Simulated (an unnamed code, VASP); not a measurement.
**MgO: VASP beside the unnamed code**

```
Mg O
1.0
     3.51291    0.00000    0.00000
    -1.75645    3.04227    0.00000
     0.00000    0.00000   28.00000
Mg O
1 1
Direct
  0.33333 0.66667 0.50739
  0.66667 0.33333 0.49261
```

Alike in both runs: task single point; functional LDA; k mesh 6 × 6 × 1; occupations gaussian, width 0.1 eV; no spin polarisation.

|  | VASP | unnamed code |
| --- | --- | --- |
| version | VASP 6.6.1 | unnamed code |
| potentials or method | VASP PAW LDA potentials, release 64 (Mg, O), cutoff 520 eV | scalar-relativistic, plane waves, PAW |
| valence electrons in the cell | 8 | 16 |

|  | VASP | unnamed code | unnamed code less VASP |
| --- | --- | --- | --- |
| gap on the k mesh at the Fermi level (eV) | 2.10 | 2.11 | +0.012 |
| least direct gap on the mesh (eV) | 2.35 | 2.36 | +0.011 |
| rms of the force components (eV/Å) | 1.337 | 1.317 | -0.0203 |

LDA's correlation is that of Perdew and Zunger in VASP and of Perdew and Wang (1992) in the unnamed code. Atom by atom the forces differ by 0.020 eV/Å (rms over components). VASP's potentials hold 8 valence electrons a cell and the unnamed code's 16, so a difference there can come from the potentials and not from the codes.

Time and hardware:

- unnamed code: 1.4 s of wall time on 4 threads of an Intel Xeon 6975P-C (Granite Rapids), started by `dft run input.yaml --threads 4 --pin off --max-ram 12288MiB --backend cpu --events-out ev --progress --plain --runs-dir out`.

Each time is that of a single run on a host shared with other jobs, which can slow it. A run may also have computed things that aren't shown. The unnamed code was a development build. These times show the scale of the cost.
